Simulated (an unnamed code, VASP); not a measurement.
# Two plane-wave programs on B3Ru

Contents of INCAR:

```
  PREC = Accurate
  ENCUT = 500
  EDIFF = 1E-6
  ISMEAR = 0
  SIGMA = 0.1
  LREAL = False
  LASPH = True
  NELM = 120
  ALGO = Normal
  ISIF = 2
  LWAVE = False
  LCHARG = False
  GGA = PE
  NBANDS = 20
  GGA_COMPAT = False
```

Contents of KPOINTS:

```
regular mesh
0
Gamma
  6 6 6
```

File POSCAR:

```
B3Ru
1.0
    0.0000000000      2.5688362600      2.5688362600
    2.5688362600      0.0000000000      2.5688362600
    2.5688362600      2.5688362600      0.0000000000
B Ru
3 1
Direct
    0.2500000000      0.2500000000      0.2500000000
    0.7500000000      0.7500000000      0.7500000000
    0.5000000000      0.5000000000      0.5000000000
    0.0000000000      0.0000000000      0.0000000000
```

Input for the unnamed code:

```yaml
crystal:
  lattice:
    - [0.0, 2.56883626, 2.56883626]
    - [2.56883626, 0.0, 2.56883626]
    - [2.56883626, 2.56883626, 0.0]
  atoms:
    - { symbol: B, position: [0.25, 0.25, 0.25] }
    - { symbol: B, position: [0.75, 0.75, 0.75] }
    - { symbol: B, position: [0.5, 0.5, 0.5] }
    - { symbol: Ru, position: [0.0, 0.0, 0.0] }
basis:
  ecutwfc: 420
kpoints:
  mp_grid: { grid: [6, 6, 6] }
hamiltonian:
  xc: pbe
scf:
  occupations: { method: gaussian, width: 0.1 }
  lower_state_search: "off"
output:
  forces: true
  stress: true
  eigenvalues: true
```

Change from the starting cell: species swapped into the V3Mo type (Fm-3m, No. 225).

Alike in both runs: task single point; functional PBE; k mesh 6 × 6 × 6; occupations gaussian, width 0.1 eV; no spin polarisation.

|  | VASP | unnamed code |
| --- | --- | --- |
| version | VASP 6.6.1 | unnamed code |
| potentials or method | VASP PAW PBE potentials, release 64 (B, Ru_pv) | scalar-relativistic, plane waves, PAW |
| plane-wave cutoff (eV) | 500 | 420 |
| valence electrons in the cell | 23 | 25 |

|  | VASP | unnamed code | unnamed code less VASP |
| --- | --- | --- | --- |
| gap on the k mesh at the Fermi level (eV) | none | none | - |
| pressure (GPa) | -4.4 | -4.4 | -0.01 |

A gap of «none» marks a metal or a gap that the smearing closes. VASP's potentials hold 23 valence electrons a cell and the unnamed code's 25, so a difference there can come from the potentials and not from the codes.

How long it took:

|  | unnamed code | VASP |
| --- | --- | --- |
| wall time | 0.8 s | not given |
| run on | 1 thread | 1 core |
| processor | Arm Neoverse V1 | Intel Xeon 8259CL |
| launch command | `dft run input.yaml --threads 1 --pin off --max-ram 2560MiB --backend cpu --events-out ev --progress --plain --runs-dir out` | `mpirun -np 1 vasp_std > vasp.out` |

Each time is that of a single run on a host shared with other jobs, which can slow it. A time includes anything else that the run computed. The unnamed code was a development build.
